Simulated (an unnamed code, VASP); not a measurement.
Sr: VASP beside the unnamed code

```
CELL_PARAMETERS angstrom
4.05587 0.00000 0.00000
-2.02793 3.51248 0.00000
0.00000 0.00000 7.96116
ATOMIC_POSITIONS crystal
Sr 0.33333 0.66667 0.25000
Sr 0.66667 0.33333 0.75000
```

Alike in both runs: task single point; functional r2SCAN; k mesh 12 × 12 × 8; occupations gaussian, width 0.15 eV; no spin polarisation.

```csv
,VASP,unnamed code
version,VASP 6.6.1,unnamed code
potentials or method,"VASP PAW PBE potentials, release 64 (Sr_sv)","scalar-relativistic, plane waves, PAW"
plane-wave cutoff (eV),520,500
valence electrons in the cell,20,20
```

The unnamed code gave:

```
gap on the k mesh at the Fermi level (eV)                     : none
pressure (GPa)                                                : 0.4
traceless stress, the component that is largest in VASP (GPa) : -3.37
```

Which values does VASP return?

gap on the k mesh at the Fermi level (eV): none; pressure (GPa): 0.4; traceless stress, the component that is largest in VASP (GPa): -3.39.

VASP's potentials were made for PBE, not for r2SCAN. A gap of «none» marks a metal or a gap that the smearing closes.

How long it took:

|  | VASP | unnamed code |
| --- | --- | --- |
| wall time | not given | 24 s |
| run on | 1 core | 1 thread |
| processor | Intel Xeon 6975P-C (Granite Rapids) | Arm Neoverse V2 |
| launch command | `mpirun -np 1 vasp_std > vasp.out` | `dft run input.yaml --threads 1 --pin off --max-ram 2560MiB --backend cpu --events-out ev --progress --plain --runs-dir out` |

Each run was timed once on a host shared with other jobs, which can slow it. A time includes anything else that the run computed. The unnamed code was a development build.
